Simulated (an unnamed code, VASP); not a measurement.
## YN: VASP beside the unnamed code

File POSCAR:

```
YN
1.0
    0.0000000000      2.3533086793      2.4480481424
    2.3533086793      0.0000000000      2.4480481424
    2.3533086793      2.3533086793      0.0000000000
Y N
1 1
Direct
    0.0000000000      0.0000000000      0.0000000000
    0.5000000000      0.5000000000      0.5000000000
```

The input INCAR.step1:

```
PREC = Accurate
ENCUT = 520
EDIFF = 1E-5
ISMEAR = -1
SIGMA = 0.02
LREAL = F
LASPH = T
NELM = 100
ALGO = Normal
ISIF = 2
LWAVE = T
LCHARG = F
GGA = PE
NBANDS = 15
```

INCAR.step2

```
PREC = Accurate
ENCUT = 520
EDIFF = 1E-6
ISMEAR = -1
SIGMA = 0.02
LREAL = F
LASPH = T
NELM = 100
ALGO = Normal
ISIF = 2
LWAVE = F
LCHARG = F
GGA = PE
LHFCALC = T
HFSCREEN = 0.2079
PRECFOCK = Normal
ISTART = 1
NBANDS = 15
```

File KPOINTS:

```
Automatic mesh
0
Gamma
  6 6 6
```

Input for the unnamed code:

```yaml
crystal:
  lattice:
    - [0.0, 2.3533086793, 2.4480481424]
    - [2.3533086793, 0.0, 2.4480481424]
    - [2.3533086793, 2.3533086793, 0.0]
  atoms:
    - { symbol: "Y", position: [0.0, 0.0, 0.0] }
    - { symbol: "N", position: [0.5, 0.5, 0.5] }
kpoints:
  mp_grid: { grid: [6, 6, 6] }
  band_path:
    path:
      - [0.0, 0.0, 0.0]
      - [0.5, 0.0, 0.5]
      - [0.625, 0.25, 0.625]
      - [0.375, 0.375, 0.75]
      - [0.5, 0.5, 0.5]
      - [0.5, 0.25, 0.75]
    npoints: 1
hamiltonian:
  xc: hse06
scf:
  occupations: { method: fermi_dirac, width: 0.02 }
  n_extra_bands: 4
output:
  forces: true
  stress: true
  eigenvalues: true
```

Change from the starting cell: biaxial_xy strain -3.9%.

Alike in both runs: task single point; functional HSE06; k mesh 6 × 6 × 6; occupations fermi-dirac, width 0.02 eV; no spin polarisation.

```csv
,VASP,unnamed code
version,VASP 6.6.1,unnamed code
potentials or method,"VASP PAW PBE potentials, release 64 (Y_sv, N)","plane waves, PAW"
plane-wave cutoff (eV),520,420
valence electrons in the cell,16,16
```

The unnamed code gave:

```
gap on the k mesh at the Fermi level (eV)                     : 0.85
pressure (GPa)                                                : 14.8
traceless stress, the component that is largest in VASP (GPa) : -8.82
```

Task: Which values does VASP return?

Result: gap on the k mesh at the Fermi level (eV): 0.85; pressure (GPa): 14.3; traceless stress, the component that is largest in VASP (GPa): -8.77.

The unnamed code's warnings: stress exchange threshold loose, stress scf threshold loose.
